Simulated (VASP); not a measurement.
Wanted: the native input for a VASP 6.6.1 run.

```
Task                   : single point
Functional             : PBEsol
Potentials or basis    : VASP PAW PBE potentials, release 64 (K_sv, Se, Sc_sv)
Cutoff                 : 520 eV
k mesh                 : 4 × 4 × 4
Occupations            : fermi-dirac, width 0.05 eV
Spin                   : no spin polarisation
Dipole correction      : no
Further INCAR settings : ALGO = Normal; EDIFF = 1e-06; NBANDS = 42
```

The structure of KScSe2 lies in POSCAR:

```
KScSe2
1.0
   -3.4586437879      2.9901261049      5.8070333886
    2.9904701628     -3.4380718438      5.7933035990
    3.3423694261      3.3201101750     -6.0261460621
K Se Sc
2 4 2
Direct
    0.7231674024      0.2692396527      0.4913446078
    0.0038285913     -0.0121843910     -0.0101197604
    0.4702573250     -0.0087021446      0.5258659039
    0.7258711702      0.7363929057      0.0256896716
    0.0009159961      0.5205702939      0.4553476754
    0.2567974586      0.2657591331     -0.0446318814
    0.1645904855      0.8279416442      0.4914118834
    0.5623553331      0.4290894366     -0.0102505514
```

These files were run (other wordings do the same):

INCAR

```
PREC = Accurate
ENCUT = 520
EDIFF = 1E-6
ISMEAR = -1
SIGMA = 0.05
LREAL = False
LASPH = True
NELM = 100
ALGO = Normal
ISIF = 2
LWAVE = False
LCHARG = False
GGA = PS
NBANDS = 42
```

KPOINTS

```
regular mesh
0
Gamma
  4 4 4
```

Potentials or basis: VASP PAW PBE potentials, release 64 (K_sv, Se, Sc_sv).

The run is started by

```sh
$ cat potpaw_PBE.64/K_sv/POTCAR potpaw_PBE.64/Se/POTCAR potpaw_PBE.64/Sc_sv/POTCAR > POTCAR
$ mpirun -np 1 vasp_std > vasp.out
```

Results of the run:

```json
{"Pressure": "0.2 GPa", "Largest force": "0.030 eV/Å", "Band gap on the k mesh": "2.42 eV, indirect (least direct gap 2.44 eV)"}
```

Caveat: the PAW data sets were made with another functional, which shifts forces and pressure a little.

It took 8.3 min on 1 thread of Intel(R) Xeon(R) Platinum 8259CL CPU @ 2.50GHz (Skylake/Cascade Lake), on a shared host, peak memory 0.64 GiB.
